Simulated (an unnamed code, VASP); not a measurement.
**MoS2: VASP beside the unnamed code**

```
Mo S
1.0
     3.14130    0.00000    0.00000
    -1.57065    2.72044    0.00000
     0.00000    0.00000   34.06907
Mo S
4 8
Direct
  0.66667 0.33333 0.90762
  0.66667 0.33333 0.27692
  0.33333 0.66667 0.72308
  0.33333 0.66667 0.09238
  0.33333 0.66667 0.95338
  0.33333 0.66667 0.32264
  0.66667 0.33333 0.76885
  0.66667 0.33333 0.13815
  0.33333 0.66667 0.86185
  0.33333 0.66667 0.23115
  0.66667 0.33333 0.67736
  0.66667 0.33333 0.04662
```

Alike in both runs: functional PBEsol; k mesh 12 × 12 × 1; occupations gaussian, width 0.02 eV; no spin polarisation.

The unnamed code relaxed the structure, and its values are those at the end. VASP's run is a single point on that final structure, the one shown.

```csv
,VASP,unnamed code
version,VASP 6.6.1,unnamed code
potentials or method,"VASP PAW PBE potentials, release 64 (Mo_sv, S)","scalar-relativistic, plane waves, PAW"
plane-wave cutoff (eV),500,420
valence electrons in the cell,104,104
```

```tsv
	VASP	unnamed code	unnamed code less VASP
gap on the k mesh at the Fermi level (eV)	1.13	1.11	-0.014
least direct gap on the mesh (eV)	1.76	1.75	-0.005
```

VASP's potentials were made for PBE, not for PBEsol, and the unnamed code warns of the same on its side.

How long it took:

|  | VASP | unnamed code |
| --- | --- | --- |
| wall time | not given | 40 s |
| run on | 1 core | 8 threads |
| processor | virtual AMD Turin | Intel Xeon Platinum 8375C (Ice Lake) |
| launch command | `mpirun -np 1 vasp_std > vasp.out` | `dft run input.yaml --threads 8 --pin off --max-ram 22528MiB --backend cpu --events-out ev --progress --plain --runs-dir out` |

Each time is that of a single run on a shared host, so it is rough. The unnamed code's time covers its whole relaxation, of 7 steps. The unnamed code was a development build.
